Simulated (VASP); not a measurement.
# H3C2N in VASP: a series of runs

H3C2N is run at these levels: PBE; tasks: single point.

Everything below comes from runs of VASP 6.6.1. Logs are shortened: lines on timing, memory, paths and dates and some standing lists are left out, and cuts for length are marked.

## 1. The cell of the first run

The cell holds a disordered packing, 36 atoms: a = 8.052 Å, b = 8.052 Å, c = 8.052 Å, α = 90.00°, β = 90.00°, γ = 90.00°.

## 2. Single point, PBE

Contents of INCAR:

```
SYSTEM = H3C2N
ALGO = Normal
EDIFF = 1E-6
ENCUT = 520
GGA = PE
GGA_COMPAT = .FALSE.
ISIF = 2
ISMEAR = -1
LASPH = .TRUE.
LCHARG = .FALSE.
LREAL = Auto
LWAVE = .FALSE.
NBANDS = 72
NELM = 120
PREC = Accurate
SIGMA = 0.02
```

Contents of KPOINTS:

```
k-points
0
G
  1 1 1
  0 0 0
```

Contents of POSCAR:

```
H3C2N
1.0
    8.0517480000      0.0000000000      0.0000000000
    0.0000000000      8.0517480000      0.0000000000
    0.0000000000      0.0000000000      8.0517480000
C N H
12 6 18
Direct
    0.4061229934      0.7927098563      0.5390754902
    0.3252834043      0.7433665336      0.6840626408
    0.2651846531      0.2453131916      0.7789985479
    0.1448256950      0.1565250179      0.6754558141
    0.0309249619      0.8058622798      0.0872108764
   -0.0100723470      0.7237434654      0.2386189930
    0.7862143723      0.0689912302      0.3045798254
    0.6868943241      0.1221846486      0.4455430051
    0.8164686724      0.5112802835      0.7896421994
    0.8879935140      0.3867855775      0.8974945565
    0.2633217036      0.3210234598      0.2867700281
    0.4108300458      0.4241066660      0.2604900203
    0.2898004259      0.7022077690      0.8175616028
    0.0614028159      0.0989474584      0.5720869555
   -0.0580867658      0.6647003856      0.3575372702
    0.6049618046      0.1824945341      0.5478934512
    0.9549106604      0.2790822564      0.9751919707
    0.5180365804      0.5248922346      0.2597200012
    0.4861553044      0.8976684317      0.5591208269
    0.4874345297      0.6878630578      0.5032323416
    0.3231969008      0.8094267232      0.4379794301
    0.1906418333      0.3426833527      0.8373088676
    0.3245754835      0.1700127724      0.8663460406
    0.3531158700      0.2931413154      0.6911170096
   -0.0123203061      0.9320336404      0.0653274295
    0.1663613913      0.8154005813      0.0691899448
   -0.0150526320      0.7315554337     -0.0093023279
    0.7517498064      0.1310274489      0.1936101329
    0.9214272478      0.1118639083      0.3356165643
    0.8021488005     -0.0623218710      0.2907319007
    0.9049836135      0.5921198726      0.7268856402
    0.7377528457      0.4198591411      0.7142424229
    0.7344740546      0.5958830306      0.8570685521
    0.1808054599      0.3181793568      0.1776260261
    0.2983575740      0.1970255403      0.3160431747
    0.1963300391      0.3638464592      0.3977148813
```

Potentials or basis: VASP PAW PBE potentials, release 64 (C, N, H).

On the command line:

```
cat potpaw_PBE.64/C/POTCAR potpaw_PBE.64/N/POTCAR potpaw_PBE.64/H/POTCAR > POTCAR
mpirun -np 1 vasp_gam > vasp.out
```

OUTCAR:

```text
SYSTEM = H3C2N
   EDIFF = 1E-6
   ENCUT = 520
   GGA = PE
   ISIF = 2
   ISMEAR = -1
   LASPH = .TRUE.
   LREAL = Auto
   NELM = 120
   PREC = Accurate

 ion  position               nearest neighbor table
   1  0.406  0.793  0.539-  21 1.06  19 1.07  20 1.11   2 1.39
   2  0.325  0.743  0.684-  13 1.16   1 1.39
   3  0.265  0.245  0.779-  23 1.04  24 1.07  22 1.09   4 1.46
   4  0.145  0.157  0.675-  14 1.17   3 1.46
   5  0.031  0.806  0.087-  27 1.05  25 1.09  26 1.10   6 1.43
   6  0.990  0.724  0.239-  15 1.14   5 1.43
   7  0.786  0.069  0.305-  28 1.06  30 1.07  29 1.17   8 1.45
   8  0.687  0.122  0.446-  16 1.16   7 1.45
   9  0.816  0.511  0.790-  31 1.09  33 1.09  32 1.15  10 1.45
  10  0.888  0.387  0.897-  17 1.20   9 1.45
  11  0.263  0.321  0.287-  35 1.06  36 1.10  34 1.10  12 1.46
  12  0.411  0.424  0.260-  18 1.18  11 1.46
  13  0.290  0.702  0.818-   2 1.16
  14  0.061  0.099  0.572-   4 1.17
  15  0.942  0.665  0.358-   6 1.14
  16  0.605  0.182  0.548-   8 1.16
  17  0.955  0.279  0.975-  10 1.20
[... 17 lines left out ...]
  35  0.298  0.197  0.316-  11 1.06
  36  0.196  0.364  0.398-  11 1.10

  LATTYP: Found a simple cubic cell.
 ALAT       =     8.0517480000

  Lattice vectors:

 A1 = (   8.0517480000,   0.0000000000,   0.0000000000)
 A2 = (   0.0000000000,   8.0517480000,   0.0000000000)
 A3 = (   0.0000000000,   0.0000000000,   8.0517480000)

Analysis of symmetry for initial positions (statically):
=====================================================================
 Subroutine PRICEL returns:
 Original cell was already a primitive cell.

 Routine SETGRP: Setting up the symmetry group for a
 simple cubic supercell.

 Subroutine GETGRP returns: Found  1 space group operations
 (whereof  1 operations were pure point group operations)
 out of a pool of 48 trial point group operations.

The static configuration has the point symmetry C_1 .

Analysis of symmetry for dynamics (positions and initial velocities):
=====================================================================
 Subroutine PRICEL returns:
 Original cell was already a primitive cell.

 Routine SETGRP: Setting up the symmetry group for a
 simple cubic supercell.

 Subroutine GETGRP returns: Found  1 space group operations
 (whereof  1 operations were pure point group operations)
 out of a pool of 48 trial point group operations.
[... 146 lines left out ...]
   LREAL  =      T    real-space projection
   EDIFFG = 0.1E-04   stopping-criterion for IOM
   NSW    =      0    number of steps for IOM
   IBRION =     -1    ionic relax: 0-MD 1-quasi-New 2-CG
   NFREE  =      0    steps in history (QN), initial steepest desc. (CG)
   ISIF   =      2    stress and relaxation
   ISYM   =      2    0-nonsym 1-usesym 2-fastsym
   POTIM  = 0.5000    time-step for ionic-motion
   TEBEG  =    0.0;   TEEND  =   0.0 temperature during run
   PSTRESS=    0.0 pullay stress
   NELECT =      96.0000    total number of electrons
   NUPDOWN=      -1.0000    fix difference up-down
   EMIN   =  10.00;   EMAX   =-10.00  energy-range for DOS
   EFERMI =   0.00;   METHOD = LEGACY
   ISMEAR =    -1;   SIGMA  =   0.02  broadening in eV -4-tet -1-fermi 0-gaus
   EFERMI_NEDOS =   21; number of points for ismear=-14 and -15
   IALGO  =     38    algorithm
   IMIX   =      4    mixing-type and parameters
     AMIX     =   0.40;   BMIX     =  1.00
     AMIX_MAG =   1.60;   BMIX_MAG =  1.00
  volume/ion in A,a.u.               =      14.50        97.85
  Fermi-wavevector in a.u.,A,eV,Ry     =   0.930983  1.759303 11.792568  0.866729
  Thomas-Fermi vector in A             =   2.057429
   LORBIT       =      0    0 simple, 1 ext, 2 COOP (PROOUT), +10 PAW based schemes
   GGA     = PE    functional components
   LHFCALC =     F    Hartree Fock is set to
   AEXX    =    0.0000 exact exchange contribution
   IVDW    =     0    specifies the selected vdW correction
   LEPSILON=     F    determine dielectric tensor
   LRPA    =     F    only Hartree local field effects (RPA)
 non-spin polarized calculation
  energy-cutoff  :      520.00
  volume of cell :      522.00
 maximum number of plane-waves:      6999
 NGX is ok and might be reduce to    60

 number of electron      95.9999996 magnetization

 Free energy of the ion-electron system (eV)
  ---------------------------------------------------
  ext. energy  EPLUGINS =         0.00000000
  ---------------------------------------------------
  free energy    TOTEN  =      -219.95294787 eV

  energy without entropy =     -219.95294787  energy(sigma->0) =     -219.95294787

 E-fermi :  -4.0382     XC(G=0):  -6.1835

 val. band max:       -4.5708198299   @ k =   0.0000   0.0000   0.0000
 cond. band min:       1.6173973668   @ k =   0.0000   0.0000   0.0000
 fundamental gap:      6.1882171967
 Fermi energy:        -4.0381521835

 k-point     1 :       0.0000    0.0000    0.0000
  band No.  band energies     occupation
      1     -19.8053      2.00000
      2     -19.6590      2.00000
      3     -19.6033      2.00000
      4     -19.5793      2.00000
      5     -19.4800      2.00000
      6     -19.2663      2.00000
[... 52 lines left out ...]
     59       3.0390      0.00000
     60       3.0823      0.00000
 [bands above 60 left out]

------------------------ aborting loop because EDIFF is reached ----------------------------------------

  FORCE on cell =-STRESS in cart. coord.  units (eV):
  Direction    XX          YY          ZZ          XY          YZ          ZX
  --------------------------------------------------------------------------------------
  -------------------------------------------------------------------------------------
  Total        1.6190825      1.6709519     12.4173978     -1.5302401     -1.5393243     -3.6535710
  in kB        4.9694581      5.1286613     38.1127822     -4.6967737     -4.7246560    -11.2139241
  external PRESSURE =      16.0703005 kB  Pullay stress =       0.0000000 kB

 VOLUME and BASIS-vectors are now :
 -----------------------------------------------------------------------------
  energy-cutoff  :      520.00
  volume of cell :      522.00
      direct lattice vectors                 reciprocal lattice vectors
     8.051748000  0.000000000  0.000000000     0.124196634  0.000000000  0.000000000
     0.000000000  8.051748000  0.000000000     0.000000000  0.124196634  0.000000000
     0.000000000  0.000000000  8.051748000     0.000000000  0.000000000  0.124196634

 POSITION                                       TOTAL-FORCE (eV/Angst)
 -----------------------------------------------------------------------------------
      3.27000      6.38270      4.34050         1.176275     -0.973651     -1.055304
      2.61910      5.98540      5.50790        -0.004729     -0.084086      1.497508
      2.13520      1.97520      6.27230        -2.051568      0.532486     -1.421055
      1.16610      1.26030      5.43860         0.605858     -0.098106     -0.087751
      0.24900      6.48860      0.70220         1.536455      0.720393      0.108013
      7.97065      5.82740      1.92130         0.607695      1.906686     -2.279957
[... 28 lines left out ...]
      2.40230      1.58640      2.54470         0.433282     -1.170395      0.106101
      1.58080      2.92960      3.20230        -0.101309      0.279585     -0.240639
 -----------------------------------------------------------------------------------
    total drift:                                0.019785      0.024012      0.004180

  FREE ENERGIE OF THE ION-ELECTRON SYSTEM (eV)
  ---------------------------------------------------
  free  energy   TOTEN  =      -219.9529478712 eV

  energy  without entropy=     -219.9529478712  energy(sigma->0) =     -219.95294787
```

stdout:

```text
POSCAR found type information on POSCAR C N H
 POSCAR found :  3 types and      36 ions
 scaLAPACK will be used
 LDA part: xc-table for (Slater+PW92), standard interpolation
 POSCAR, INCAR and KPOINTS ok, starting setup
 FFT: planning ... GRIDC
 FFT: planning ... GRID_SOFT
 FFT: planning ... GRID
 WAVECAR not read
 entering main loop
```

It took 1.8 min on 1 thread of Intel Xeon (Emerald Rapids), shared host; peak memory 0.47 GiB.

What came out:

```
Free energy            : -219.9529 eV
Pressure               : 1.6 GPa
Largest force          : 3.762 eV/Å
Band gap on the k mesh : 6.19 eV
```

Forces in eV/Å, atoms in the order of the input:
```
C    1.176 -0.974 -1.055
C   -0.005 -0.084  1.498
C   -2.052  0.532 -1.421
C    0.606 -0.098 -0.088
C    1.536  0.720  0.108
C    0.608  1.907 -2.280
C    2.332  1.021  1.797
C    0.309 -0.067 -1.009
C   -1.244 -1.417  0.097
C    2.121 -1.799  2.113
C    0.134  0.772 -0.311
C    0.777  1.574  0.419
N   -0.600 -0.333  0.497
N   -0.024 -0.141  0.321
N   -0.912 -1.751  3.202
N   -0.214  0.030  0.560
N   -1.810  2.283 -1.472
N   -1.276 -1.579 -0.345
H    0.182  0.765  0.113
H    0.006  0.142 -0.155
H   -0.746  0.431 -0.945
H    0.530  0.219  0.236
H    0.746 -1.115  1.263
H    0.800  0.470 -0.274
H   -0.519  0.261  0.526
H   -0.083 -0.333  0.032
H   -0.433 -0.909 -1.499
H   -0.554  0.475 -1.039
H   -1.660 -0.373 -0.322
H   -0.528 -0.793  0.054
H    0.296 -0.449 -0.590
H    0.481  1.492 -0.331
H   -0.341 -0.148  0.275
H    0.029  0.158  0.159
H    0.433 -1.170  0.106
H   -0.101  0.280 -0.241
```

Caveat: the k points lie up to 0.78 Å⁻¹ apart.

## 3. Single point, PBE

Contents of INCAR:

```
  PREC = Accurate
  ENCUT = 520
  EDIFF = 1E-6
  ISMEAR = -1
  SIGMA = 0.02
  LREAL = Auto
  LASPH = T
  NELM = 120
  ALGO = Normal
  ISIF = 2
  LWAVE = F
  LCHARG = T
  GGA = PE
  LELF = T
  LVHAR = T
  NBANDS = 72
  GGA_COMPAT = F
```

Contents of KPOINTS:

```
Automatic mesh
0
Gamma
  1 1 1
```

Contents of POSCAR:

```
H3C2N
1.0
    8.0517480000      0.0000000000      0.0000000000
    0.0000000000      8.0517480000      0.0000000000
    0.0000000000      0.0000000000      8.0517480000
C N H
12 6 18
Direct
    0.4301426224      0.7899030124      0.5421804060
    0.3584066466      0.7289845634      0.6990407549
    0.2464061220      0.2294532814      0.7612260096
    0.1571584208      0.1449002130      0.6349304524
    0.0333964749      0.8196729456      0.0825783420
   -0.0105691336      0.7270595155      0.2296271567
    0.7399759655      0.0562362359      0.3400007054
    0.6701650375      0.1669202762      0.4561618173
    0.7772101164      0.5052940057      0.7783899844
    0.8448476033      0.3833701701      0.8891858016
    0.2785482109      0.3270718358      0.3091875205
    0.4152887050      0.4344646653      0.2963580082
    0.2667371110      0.6643402153      0.7941256979
    0.0858695528      0.0722203427      0.5320459607
   -0.0347998969      0.6551620841      0.3540846037
    0.6264478223      0.2295650584      0.5819109093
    0.9103364884      0.2920483850      0.9763594191
    0.5278853735      0.5173659186      0.2641910800
    0.5139753504      0.8886144971      0.5704227206
    0.4918062513      0.7022326084      0.4627690782
    0.3242649919      0.8467229725      0.4796101418
    0.1994846336      0.3490918991      0.7915424079
    0.2261620706      0.1443910068      0.8697614481
    0.3793213598      0.2215171165      0.7400256441
    0.0122830471      0.9581646122      0.0909367755
    0.1733039832      0.8236969165      0.0738845776
   -0.0277703674      0.7685411913     -0.0466109968
    0.6673581935      0.0467227737      0.2228460205
    0.8583726167      0.0849629174      0.2957742840
    0.7461857972     -0.0734871484      0.3988326510
    0.8878444780      0.5680629846      0.7323378725
    0.6895397124      0.4523489806      0.6830318087
    0.7242899306      0.6104016171      0.8558886840
    0.2285093870      0.3012389359      0.1851523421
    0.3185892057      0.2138541842      0.3770734007
    0.1806936829      0.3894185461      0.3837427600
```

Potentials or basis: VASP PAW PBE potentials, release 64 (C, N, H).

On the command line:

```
cat potpaw_PBE.64/C/POTCAR potpaw_PBE.64/N/POTCAR potpaw_PBE.64/H/POTCAR > POTCAR
mpirun -np 1 vasp_gam > vasp.out
```

OUTCAR:

```text
PREC = Accurate
   ENCUT = 520
   EDIFF = 1E-6
   ISMEAR = -1
   LREAL = Auto
   LASPH = T
   NELM = 120
   ISIF = 2
   GGA = PE

 ion  position               nearest neighbor table
   1  0.430  0.790  0.542-  19 1.07  20 1.07  21 1.09   2 1.47
   2  0.358  0.729  0.699-  13 1.18   1 1.47
   3  0.246  0.229  0.761-  22 1.06  24 1.09  23 1.12   4 1.42
   4  0.157  0.145  0.635-  14 1.17   3 1.42
   5  0.033  0.820  0.083-  26 1.13  25 1.13  27 1.22   6 1.44
   6  0.989  0.727  0.230-  15 1.17   5 1.44
[... 335 lines left out ...]
  Total        5.3699102      3.2461870     -2.5739913      0.7201291     -0.4165030     -1.1748393
  in kB       16.4818926      9.9635382     -7.9003645      2.2102958     -1.2783748     -3.6059404
  external PRESSURE =       6.1816887 kB  Pullay stress =       0.0000000 kB

 VOLUME and BASIS-vectors are now :
 -----------------------------------------------------------------------------
  energy-cutoff  :      520.00
  volume of cell :      522.00
      direct lattice vectors                 reciprocal lattice vectors
     8.051748000  0.000000000  0.000000000     0.124196634  0.000000000  0.000000000
     0.000000000  8.051748000  0.000000000     0.000000000  0.124196634  0.000000000
     0.000000000  0.000000000  8.051748000     0.000000000  0.000000000  0.124196634

 POSITION                                       TOTAL-FORCE (eV/Angst)
 -----------------------------------------------------------------------------------
      3.46340      6.36010      4.36550        -0.824205      0.614300      1.304665
      2.88580      5.86960      5.62850        -1.469491     -1.581401     -0.135851
      1.98400      1.84750      6.12920         0.227335     -2.034794      1.358150
      1.26540      1.16670      5.11230        -0.558501     -0.179102     -0.829603
      0.26890      6.59980      0.66490         0.234525      0.602243     -2.236583
      7.96665      5.85410      1.84890        -0.124745     -0.212709      0.697898
[... 28 lines left out ...]
      2.56520      1.72190      3.03610        -0.365721      0.227809     -0.460385
      1.45490      3.13550      3.08980         0.057852     -0.304560     -0.260949
 -----------------------------------------------------------------------------------
    total drift:                               -0.000092     -0.014237     -0.015884

  FREE ENERGIE OF THE ION-ELECTRON SYSTEM (eV)
  ---------------------------------------------------
  free  energy   TOTEN  =      -219.7343940520 eV

  energy  without entropy=     -219.7343940520  energy(sigma->0) =     -219.73439405
```

stdout:

```text
POSCAR found type information on POSCAR C N H
 POSCAR found :  3 types and      36 ions
 scaLAPACK will be used
 LDA part: xc-table for (Slater+PW92), standard interpolation
 POSCAR, INCAR and KPOINTS ok, starting setup
 FFT: planning ... GRIDC
 FFT: planning ... GRID_SOFT
 FFT: planning ... GRID
 WAVECAR not read
 entering main loop
```

Wall time 84 s (1 thread of Intel Xeon 8481C, shared host); peak memory 0.47 GiB.

Results:

```
Free energy            : -219.7344 eV
Pressure               : 0.6 GPa
Largest force          : 3.211 eV/Å
Band gap on the k mesh : 5.91 eV
```

Forces in eV/Å, atoms in the order of the input:
```
C   -0.824  0.614  1.305
C   -1.469 -1.581 -0.136
C    0.227 -2.035  1.358
C   -0.559 -0.179 -0.830
C    0.235  0.602 -2.237
C   -0.125 -0.213  0.698
C   -1.574 -2.492 -0.954
C   -0.303  0.936  3.057
C   -0.462  1.298  0.650
C   -1.156  1.132 -1.148
C   -1.030 -0.604  0.936
C    0.348  0.167 -0.783
N    1.526  0.967 -0.745
N   -0.027 -0.121  0.032
N    0.080  0.343 -0.743
N    0.110 -0.715 -2.030
N    1.077 -1.810  1.610
N    1.060  0.909 -0.060
H    0.768  0.827  0.163
H    0.175 -0.828 -0.124
H   -0.193  0.041 -0.378
H   -0.193  1.056  0.110
H    0.054  0.664 -0.041
H    0.440  0.456 -0.336
H   -0.634 -0.910  0.137
H   -0.801 -0.702 -0.315
H    1.302  0.887  2.564
H   -0.176 -0.006  0.433
H    1.879  0.791 -0.119
H   -0.024  1.210 -0.574
H    0.182 -0.006 -1.049
H    0.775  0.522  0.669
H   -0.295 -0.962 -0.463
H   -0.086 -0.183  0.064
H   -0.366  0.228 -0.460
H    0.058 -0.305 -0.261
```

Levels at points of the mesh, in eV from the valence-band top:
```tsv
k point	band 44	band 45	band 46	band 47	band 48	band 49	band 50	band 51	band 52	band 53
(0.00, 0.00, 0.00)	-0.18	-0.16	-0.13	-0.07	0.00	5.91	6.38	6.53	6.62	6.82
```

Caveat: the k points lie up to 0.78 Å⁻¹ apart; the atoms stand as in a frame of molecular dynamics.
